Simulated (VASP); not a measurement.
# MnB26P27 (a cell with a defect) in VASP: single point with PBE

Aim: the single point of MnB26P27 (a cell with a defect) with PBE.

All numbers are computed with VASP 6.6.1; they aren't measurements. Logs are shortened: lines on timing, memory, paths and dates and some standing lists are left out, and cuts for length are marked.

## 1. The cell of the first run

The cell holds a defect, 54 atoms: a = 9.627 Å, b = 9.627 Å, c = 9.627 Å, α = 60.00°, β = 60.00°, γ = 60.00°.

## 2. Single point, PBE, collinear spin, ferromagnetic start

INCAR reads:

```
PREC = Accurate
ENCUT = 520
EDIFF = 1E-6
ISMEAR = -1
SIGMA = 0.01
LREAL = Auto
LASPH = True
NELM = 150
ALGO = Normal
ISIF = 2
LWAVE = False
LCHARG = False
ISPIN = 2
MAGMOM = 5 0 0 0 0 0 0 0 0 0 0 0 0 0 0 0 0 0 0 0 0 0 0 0 0 0 0 0 0 0 0 0 0 0 0 0 0 0 0 0 0 0 0 0 0 0 0 0 0 0 0 0 0 0
LORBIT = 11
LMAXMIX = 4
GGA = PE
NELECT = 227.0
NBANDS = 150
LUSENCCL = False
```

KPOINTS reads:

```
regular mesh
0
Gamma
  3 3 3
```

POSCAR reads:

```
MnB26P27
1.0
    0.0000000000      6.8070000000      6.8070000000
    6.8070000000      0.0000000000      6.8070000000
    6.8070000000      6.8070000000      0.0000000000
Mn B P
1 26 27
Direct
    0.0002472010      0.0002472010     -0.0002472010
    0.0004150358      0.0004150358      0.3353853389
    0.0004150358      0.0004150358      0.6637845896
    0.0004147927      0.3357010582      0.0001053949
    0.0003689222      0.3334274929      0.3331017925
    0.0004147927      0.3357010582      0.6637787542
    0.0004158522      0.6641393008      0.0001008216
    0.0004158522      0.6641393008      0.3353440255
    0.0010529771      0.6665210652      0.6662129788
    0.3357010582      0.0004147927      0.0001053949
    0.3334274929      0.0003689222      0.3331017925
    0.3357010582      0.0004147927      0.6637787542
    0.3334227008      0.3334227008      0.0000580246
    0.3334227008      0.3334227008      0.3330965738
    0.3333681433      0.3333681433      0.6666318567
    0.3356691359      0.6641336788      0.0000985926
    0.3333694645      0.6669405148      0.3330606809
    0.3333694645      0.6669405148      0.6666293399
    0.6641393008      0.0004158522      0.0001008216
    0.6641393008      0.0004158522      0.3353440255
    0.6665210652      0.0010529771      0.6662129788
    0.6641336788      0.3356691359      0.0000985926
    0.6669405148      0.3333694645      0.3330606809
    0.6669405148      0.3333694645      0.6666293399
    0.6665247192      0.6665247192      0.0007433625
    0.6669404504      0.6669404504      0.3330595496
    0.6665247192      0.6665247192      0.6662071991
    0.0890136786      0.0890136786      0.0887109290
    0.0831803817      0.0831803817      0.4168196183
    0.0890136786      0.0890136786      0.7332617139
    0.0831762430      0.4171635226      0.0828581692
    0.0831762430      0.4171635226      0.4168020651
    0.0834220683      0.4161447002      0.7502166158
    0.0889565014      0.7337475559      0.0886479713
    0.0834215963      0.7505313193      0.4158351740
    0.0834215963      0.7505313193      0.7502119104
    0.4171635226      0.0831762430      0.0828581692
    0.4171635226      0.0831762430      0.4168020651
    0.4161447002      0.0834220683      0.7502166158
    0.4171464972      0.4171464972      0.0828535028
    0.4167774236      0.4167774236      0.4164684322
    0.4167774236      0.4167774236      0.7499767206
    0.4161489521      0.7505286923      0.0831121533
    0.4167797798      0.7502865583      0.4164668309
    0.4161489521      0.7505286923      0.7502102023
    0.7337475559      0.0889565014      0.0886479713
    0.7505313193      0.0834215963      0.4158351740
    0.7505313193      0.0834215963      0.7502119104
    0.7505286923      0.4161489521      0.0831121533
    0.7502865583      0.4167797798      0.4164668309
    0.7505286923      0.4161489521      0.7502102023
    0.7505280533      0.7505280533      0.0831126942
    0.7505280533      0.7505280533      0.4158311992
    0.7501555066      0.7501555066      0.7498444934
```

Potentials or basis: VASP PAW PBE potentials, release 64 (Mn_pv, B, P).

On the command line:

```bash
> cat potpaw_PBE.64/Mn_pv/POTCAR potpaw_PBE.64/B/POTCAR potpaw_PBE.64/P/POTCAR > POTCAR
> mpirun -np 1 vasp_std > vasp.out
```

OUTCAR:

```text
PREC = Accurate
   ENCUT = 520
   EDIFF = 1E-6
   ISMEAR = -1
   LREAL = Auto
   LASPH = True
   NELM = 150
   ISIF = 2
   ISPIN = 2
   LORBIT = 11
   GGA = PE
   NELECT = 227.0

 ion  position               nearest neighbor table
   1  0.000  0.000  1.000-  30 2.09  28 2.09  34 2.09  46 2.09
   2  0.000  0.000  0.335-  29 1.94  28 1.94  35 1.96  47 1.96
   3  0.000  0.000  0.664-  29 1.94  30 1.94  36 1.96  48 1.96
   4  0.000  0.336  0.000-  31 1.94  28 1.94  49 1.96  33 1.96
   5  0.000  0.333  0.333-  50 1.97  32 1.97  31 1.97  29 1.97
   6  0.000  0.336  0.664-  32 1.94  30 1.94  51 1.96  33 1.96
[... 46 lines left out ...]
  53  0.751  0.751  0.416-   8 1.96  20 1.96  26 1.96  27 1.97
  54  0.750  0.750  0.750-   9 1.97  21 1.97  27 1.97  25 1.97

  LATTYP: Found a face centered cubic cell.
 ALAT       =    13.6140000000

  Lattice vectors:

 A1 = (   0.0000000000,   6.8070000000,   6.8070000000)
 A2 = (   6.8070000000,   0.0000000000,   6.8070000000)
 A3 = (   6.8070000000,   6.8070000000,   0.0000000000)

Analysis of symmetry for initial positions (statically):
=====================================================================
 Subroutine PRICEL returns:
 Original cell was already a primitive cell.

 Routine SETGRP: Setting up the symmetry group for a
 face centered cubic supercell.

 Subroutine GETGRP returns: Found  4 space group operations
 (whereof  4 operations were pure point group operations)
 out of a pool of 48 trial point group operations.

The static configuration has the point symmetry C_2v.

Analysis of symmetry for dynamics (positions and initial velocities):
=====================================================================
 Subroutine PRICEL returns:
 Original cell was already a primitive cell.

 Routine SETGRP: Setting up the symmetry group for a
 face centered cubic supercell.

 Subroutine GETGRP returns: Found  4 space group operations
 (whereof  4 operations were pure point group operations)
 out of a pool of 48 trial point group operations.

The dynamic configuration has the point symmetry C_2v.

Analysis of structural, dynamic, and magnetic symmetry:
=====================================================================
 Subroutine PRICEL returns:
 Original cell was already a primitive cell.

 Routine SETGRP: Setting up the symmetry group for a
 face centered cubic supercell.

 Subroutine GETGRP returns: Found  4 space group operations
 (whereof  4 operations were pure point group operations)
 out of a pool of 48 trial point group operations.

The overall configuration has the point symmetry C_2v.

 Subroutine INISYM returns: Found  4 space group operations
 (whereof  4 operations are pure point group operations),
 and found     1 'primitive' translations

----------------------------------------------------------------------------------------

                                     Primitive cell

  volume of cell :     630.8081

  direct lattice vectors                    reciprocal lattice vectors
     0.000000000  6.807000000  6.807000000    -0.073453798  0.073453798  0.073453798
     6.807000000  0.000000000  6.807000000     0.073453798 -0.073453798  0.073453798
     6.807000000  6.807000000  0.000000000     0.073453798  0.073453798 -0.073453798

  length of vectors
     9.626551719  9.626551719  9.626551719     0.127225709  0.127225709  0.127225709

  position of ions in fractional coordinates (direct lattice)
     0.000247201  0.000247201  0.999752799
     0.000415036  0.000415036  0.335385339
     0.000415036  0.000415036  0.663784590
     0.000414793  0.335701058  0.000105395
     0.000368922  0.333427493  0.333101793
     0.000414793  0.335701058  0.663778754
[... 46 lines left out ...]
     0.750528053  0.750528053  0.415831199
     0.750155507  0.750155507  0.749844493

  ion indices of the primitive-cell ions
   primitive index   ion index
                 1           1
                 2           2
                 3           3
                 4           4
[... 92 lines left out ...]
   ions per type =               1  26  27
   NGX,Y,Z   is equivalent  to a cutoff of  12.43, 12.43, 12.43 a.u.
   NGXF,Y,Z  is equivalent  to a cutoff of  24.87, 24.87, 24.87 a.u.
 SYSTEM =  unknown system
   PREC   = accura    normal or accurate (medium, high low for compatibility)
   ISTART =      0    job   : 0-new  1-cont  2-samecut
   ICHARG =      2    charge: 1-file 2-atom 10-const
   ISPIN  =      2    spin polarized calculation?
   LNONCOLLINEAR =      F non collinear calculations
   LSORBIT =      F    spin-orbit coupling
   LASPH  =      T    aspherical Exc in radial PAW
   ENCUT  =  520.0 eV  38.22 Ry    6.18 a.u.  17.90 17.90 17.90*2*pi/ulx,y,z
   NELM   =    150;   NELMIN=  2; NELMDL= -5     # of ELM steps
   EDIFF  = 0.1E-05   stopping-criterion for ELM
   LREAL  =      T    real-space projection
   EDIFFG = 0.1E-04   stopping-criterion for IOM
   NSW    =      0    number of steps for IOM
   IBRION =     -1    ionic relax: 0-MD 1-quasi-New 2-CG
   NFREE  =      0    steps in history (QN), initial steepest desc. (CG)
   ISIF   =      2    stress and relaxation
   ISYM   =      2    0-nonsym 1-usesym 2-fastsym
   POTIM  = 0.5000    time-step for ionic-motion
   TEBEG  =    0.0;   TEEND  =   0.0 temperature during run
   PSTRESS=    0.0 pullay stress
   NELECT =     227.0000    total number of electrons
   NUPDOWN=      -1.0000    fix difference up-down
   EMIN   =  10.00;   EMAX   =-10.00  energy-range for DOS
   EFERMI =   0.00;   METHOD = LEGACY
   ISMEAR =    -1;   SIGMA  =   0.01  broadening in eV -4-tet -1-fermi 0-gaus
   EFERMI_NEDOS =   21; number of points for ismear=-14 and -15
   IALGO  =     38    algorithm
   IMIX   =      4    mixing-type and parameters
     AMIX     =   0.40;   BMIX     =  1.00
     AMIX_MAG =   1.60;   BMIX_MAG =  1.00
  volume/ion in A,a.u.               =      11.68        78.83
  Fermi-wavevector in a.u.,A,eV,Ry     =   1.164442  2.200475 18.448468  1.355924
  Thomas-Fermi vector in A             =   2.300979
   LORBIT       =     11    0 simple, 1 ext, 2 COOP (PROOUT), +10 PAW based schemes
   GGA     = PE    functional components
   LHFCALC =     F    Hartree Fock is set to
   AEXX    =    0.0000 exact exchange contribution
   IVDW    =     0    specifies the selected vdW correction
   LEPSILON=     F    determine dielectric tensor
   LRPA    =     F    only Hartree local field effects (RPA)
 spin polarized calculation
  energy-cutoff  :      520.00
  volume of cell :      630.81
 maximum number of plane-waves:     17033
   NGX = 35   NGY = 35   NGZ = 35

 number of electron     227.0000007 magnetization       0.9601143

 Free energy of the ion-electron system (eV)
  ---------------------------------------------------
  ext. energy  EPLUGINS =         0.00000000
  ---------------------------------------------------
  free energy    TOTEN  =      -339.85812917 eV

  energy without entropy =     -339.85671878  energy(sigma->0) =     -339.85742398

 E-fermi :   8.8240     XC(G=0): -10.9962

 val. band max:        8.6945807026   @ k =   0.3333   0.3333   0.0000
 cond. band min:       8.8472644753   @ k =   0.3333   0.3333   0.0000
 fundamental gap:      0.1526837727
 Fermi energy:         8.8239813607

 spin component 1

 k-point     1 :       0.0000    0.0000    0.0000
  band No.  band energies     occupation
      1     -39.0540      1.00000
      2     -39.0534      1.00000
      3     -39.0527      1.00000
      4      -7.9649      1.00000
      5      -6.1269      1.00000
      6      -6.1269      1.00000
[... 1013 lines left out ...]
    124      10.7188      0.00000
    125      10.7226      0.00000
 Fermi energy:         8.8239813607

 spin component 2

 k-point     1 :       0.0000    0.0000    0.0000
  band No.  band energies     occupation
      1     -38.5639      1.00000
      2     -38.5634      1.00000
      3     -38.5629      1.00000
      4      -7.9552      1.00000
      5      -6.1167      1.00000
      6      -6.1167      1.00000
[... 1013 lines left out ...]
    124      10.7338      0.00000
    125      10.7382      0.00000
 [bands above 125 left out]

------------------------ aborting loop because EDIFF is reached ----------------------------------------

  FORCE on cell =-STRESS in cart. coord.  units (eV):
  Direction    XX          YY          ZZ          XY          YZ          ZX
  --------------------------------------------------------------------------------------
  -------------------------------------------------------------------------------------
  Total       25.0557763     25.0557763     25.0537806      0.0122024      0.0000000      0.0000000
  in kB       63.6386850     63.6386850     63.6336164      0.0309926      0.0000000      0.0000000
  external PRESSURE =      63.6369955 kB  Pullay stress =       0.0000000 kB

 VOLUME and BASIS-vectors are now :
 -----------------------------------------------------------------------------
  energy-cutoff  :      520.00
  volume of cell :      630.81
      direct lattice vectors                 reciprocal lattice vectors
     0.000000000  6.807000000  6.807000000    -0.073453798  0.073453798  0.073453798
     6.807000000  0.000000000  6.807000000     0.073453798 -0.073453798  0.073453798
     6.807000000  6.807000000  0.000000000     0.073453798  0.073453798 -0.073453798

 POSITION                                       TOTAL-FORCE (eV/Angst)
 -----------------------------------------------------------------------------------
      6.80700      6.80700      0.00337        -0.000000     -0.000000     -0.002427
      2.28579      2.28579      0.00565        -0.003567     -0.003567      0.009354
      4.52121      4.52121      0.00565         0.003567      0.003567      0.009354
      2.28583      0.00354      2.28794        -0.003458      0.008839     -0.002567
      4.53706      2.26994      2.27215         0.000482     -0.000482      0.000803
      6.80346      4.52117      2.28794        -0.008839      0.003458     -0.002567
[... 46 lines left out ...]
      7.93941      7.93941     10.21769         0.002200      0.002200     -0.002276
     10.21050     10.21050     10.21262        -0.000000     -0.000000     -0.001890
 -----------------------------------------------------------------------------------
    total drift:                                0.000003      0.000003     -0.011853

  FREE ENERGIE OF THE ION-ELECTRON SYSTEM (eV)
  ---------------------------------------------------
  free  energy   TOTEN  =      -339.8581291719 eV

  energy  without entropy=     -339.8567187825  energy(sigma->0) =     -339.85742398

 total charge

# of ion       s       p       d       tot
------------------------------------------
    1        0.455   6.382   5.561  12.399
    2        0.679   1.289   0.000   1.967
    3        0.679   1.289   0.000   1.967
    4        0.679   1.289   0.000   1.967
    5        0.670   1.275   0.000   1.945
    6        0.679   1.289   0.000   1.967
[... 46 lines left out ...]
   53        0.994   1.578   0.000   2.572
   54        0.995   1.575   0.000   2.570
--------------------------------------------------
tot         44.875  82.459   5.561 132.895

 magnetization (x)

# of ion       s       p       d       tot
------------------------------------------
    1        0.007   0.032   0.447   0.485
    2        0.001   0.002   0.000   0.003
    3        0.001   0.002   0.000   0.003
    4        0.001   0.002   0.000   0.003
    5        0.000  -0.001   0.000  -0.001
    6        0.001   0.002   0.000   0.003
[... 46 lines left out ...]
   53        0.001   0.000   0.000   0.001
   54        0.001   0.000   0.000   0.002
--------------------------------------------------
tot          0.047   0.064   0.447   0.557
```

Run time: 11 min. Hardware: 1 × NVIDIA H100 80GB with 1 thread of AMD EPYC 7R13 (Zen 3), shared host; peak memory 2.3 GiB.

Results:

```
Free energy                                           : -339.8581 eV
Largest force                                         : 0.022 eV/Å
Net moment                                            : 0.96 μB per cell
Site moments                                          : Mn +0.48; B +0.00, -0.00 (each value once); P -0.00, +0.01, +0.00, -0.01 (each value once) μB
Valence electrons inside the program's atomic spheres : Mn 12.40; B 1.97, 1.95, 1.94 (each value once); P 2.62, 2.58, 2.57 (each value once)
```

Forces in eV/Å, atoms in the order of the input:
```
Mn   0.000  0.000 -0.002
B   -0.004 -0.004  0.009
B    0.004  0.004  0.009
B   -0.003  0.009 -0.003
B    0.000  0.000  0.001
B   -0.009  0.003 -0.003
B    0.003  0.009  0.003
B   -0.009 -0.003  0.003
B   -0.001  0.001  0.001
B    0.009 -0.003 -0.003
B    0.000  0.000  0.001
B    0.003 -0.009 -0.003
B    0.000  0.000  0.002
B    0.000  0.000  0.002
B    0.000  0.000 -0.002
B    0.003 -0.003 -0.009
B    0.000 -0.004  0.001
B    0.004  0.000  0.001
B    0.009  0.003  0.003
B   -0.003 -0.009  0.003
B    0.001 -0.001  0.001
B   -0.003  0.003 -0.009
B   -0.004  0.000  0.001
B    0.000  0.004  0.001
B    0.001  0.001  0.000
B    0.000  0.000  0.005
B   -0.001 -0.001  0.000
P    0.012  0.012  0.011
P    0.000  0.000 -0.003
P   -0.012 -0.012  0.011
P    0.000 -0.002 -0.001
P    0.002  0.000 -0.001
P    0.003 -0.003  0.004
P   -0.012  0.012 -0.013
P    0.002  0.002 -0.002
P   -0.002 -0.002 -0.002
P   -0.002  0.000 -0.001
P    0.000  0.002 -0.001
P   -0.003  0.003  0.004
P    0.000  0.000  0.003
P    0.000  0.000 -0.001
P    0.000  0.000 -0.001
P   -0.002  0.003  0.002
P    0.000  0.000 -0.002
P   -0.003  0.002  0.002
P    0.012 -0.012 -0.013
P    0.002  0.002 -0.002
P   -0.002 -0.002 -0.002
P    0.003 -0.002  0.002
P    0.000  0.000 -0.002
P    0.002 -0.003  0.002
P   -0.002 -0.002 -0.002
P    0.002  0.002 -0.002
P    0.000  0.000 -0.002
```

Caveat: the cell carries a net charge on a neutralising background, which shifts energy and pressure; the cell is charged against a uniform background, so pressure and absolute levels hang on convention.
